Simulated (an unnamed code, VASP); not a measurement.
# One calculation of ScTeI4, two programs

INCAR

```
SYSTEM = ScTeI4
PREC = Accurate ; ENCUT = 520
EDIFF = 1E-6 ; ISMEAR = 0
SIGMA = 0.1 ; LREAL = .False.
LASPH = .True. ; NELM = 150
ALGO = Normal ; ISIF = 2
LWAVE = .False. ; LCHARG = .True.
ISPIN = 2 ; MAGMOM = 1 0 0 0 0 0
LORBIT = 11 ; LMAXMIX = 4
GGA = PE ; LELF = .True.
LVHAR = .True. ; NBANDS = 36
```

File KPOINTS:

```
Automatic mesh
0
Gamma
  3 3 4
  0 0 0
```

The input POSCAR:

```
ScTeI4
1.0
    8.8667218481      0.0000000000      0.0000000000
   -4.4333609241      7.6788063688      0.0000000000
    0.0000000000      0.0000000000      5.6103368785
Sc Te I
1 1 4
Direct
    0.3333333333      0.6666666667      0.0000000000
    0.3333333333      0.6666666667      0.5000000000
    0.6666666667      0.3333333333      0.5000000000
    0.5125520116      0.4874479884      0.0000000000
    0.5125520116      0.0251040232      0.0000000000
    0.9748959768      0.4874479884      0.0000000000
```

Input for the unnamed code:

```yaml
crystal:
  lattice:
    - [8.8667218481, 0.0, 0.0]
    - [-4.4333609241, 7.6788063688, 0.0]
    - [0.0, 0.0, 5.6103368785]
  atoms:
    - { symbol: Sc, position: [0.3333333333, 0.6666666667, 0.0], spin: 1.0 }
    - { symbol: Te, position: [0.3333333333, 0.6666666667, 0.5] }
    - { symbol: I, position: [0.6666666667, 0.3333333333, 0.5] }
    - { symbol: I, position: [0.5125520116, 0.4874479884, 0.0] }
    - { symbol: I, position: [0.5125520116, 0.0251040232, 0.0] }
    - { symbol: I, position: [0.9748959768, 0.4874479884, 0.0] }
basis:
  ecutwfc: 420
kpoints:
  mp_grid: { grid: [3, 3, 4] }
hamiltonian:
  xc: pbe
scf:
  occupations: { method: gaussian, width: 0.1 }
  lower_state_search: "off"
output:
  forces: true
  stress: true
  eigenvalues: true
  populations: true
magnetization:
  spin_polarized: true
```

Alike in both runs: task single point; functional PBE; k mesh 3 × 3 × 4; occupations gaussian, width 0.1 eV; collinear spin.

|  | VASP | unnamed code |
| --- | --- | --- |
| version | VASP 6.6.1 | unnamed code |
| potentials or method | VASP PAW PBE potentials, release 64 (Sc_sv, Te, I) | scalar-relativistic, plane waves, PAW |
| plane-wave cutoff (eV) | 520 | 420 |
| valence electrons in the cell | 45 | 95 |

VASP gave:

| Quantity | Value |
| --- | --- |
| gap on the k mesh at the Fermi level (eV) | none |
| pressure (GPa) | 0.0 |
| traceless stress, the component that is largest in VASP (GPa) | 0.08 |
| rms of the force components (eV/Å) | 0.004 |
| net moment per atom (μB) | 0.14 |
| size of the moment on the site where the two differ most (μB) | 0.29 |

Problem. What did the unnamed code give for the same quantities?

Solution. gap on the k mesh at the Fermi level (eV): none; pressure (GPa): 0.0; traceless stress, the component that is largest in VASP (GPa): 0.08; rms of the force components (eV/Å): 0.010; net moment per atom (μB): 0.14; size of the moment on the site where the two differ most (μB): 0.28.

Site moments also hang on the region over which each program counts them. Atom by atom the forces differ by 0.006 eV/Å (rms over components). A gap of «none» marks a metal or a gap that the smearing closes. With one functional, cell and mesh, what is left measures potentials, basis and numerics. VASP's potentials hold 45 valence electrons a cell and the unnamed code's 95, so a difference there can come from the potentials and not from the codes.

Neither program's run includes spin-orbit coupling.

How long it took:

|  | unnamed code | VASP |
| --- | --- | --- |
| wall time | 28 s | not given |
| run on | 1 thread | 1 core |
| processor | AMD EPYC 9R45 (Zen 5) | AMD EPYC 7R43 (Zen 3) |
| launch command | `dft run input.yaml --threads 1 --pin off --max-ram 2560MiB --backend cpu --events-out ev --progress --plain --runs-dir out` | `mpirun -np 1 vasp_std > vasp.out` |

Each time is that of a single run on a shared host, so it is rough. A time includes anything else that the run computed. The unnamed code was a development build.
